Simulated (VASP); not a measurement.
C, 2 atoms in the cell. The cell holds a slab with vacuum, 2 atoms: a = 2.456 Å, b = 2.456 Å, c = 23.800 Å, α = 90.00°, β = 90.00°, γ = 120.00°. 

- Program: VASP 6.6.1
- Task: single point
- Functional: r2SCAN
- Potentials or basis: VASP PAW PBE potentials, release 64 (C)
- Cutoff: 580 eV
- k mesh: 15 × 15 × 1
- Occupations: gaussian, width 0.05 eV
- Spin: no spin polarisation
- Dipole correction: yes
- Further INCAR settings: ALGO = Normal; EDIFF = 1e-06; NBANDS = 11

Potentials or basis: VASP PAW PBE potentials, release 64 (C).

Command:

```sh
$ cat potpaw_PBE.64/C/POTCAR > POTCAR
$ cp INCAR.step1 INCAR
$ mpirun -np 1 vasp_std > vasp.out
$ cp INCAR.step2 INCAR
$ mpirun -np 1 vasp_std > vasp.out
```

Hardware: 1 thread of Intel Xeon 8481C (shared host).

**Question.** Estimate the wall time of this run.

**Answer.** Run time: 4.3 min on 1 thread of Intel Xeon 8481C, on a shared host, peak memory 0.28 GiB. Counts: k points 27.
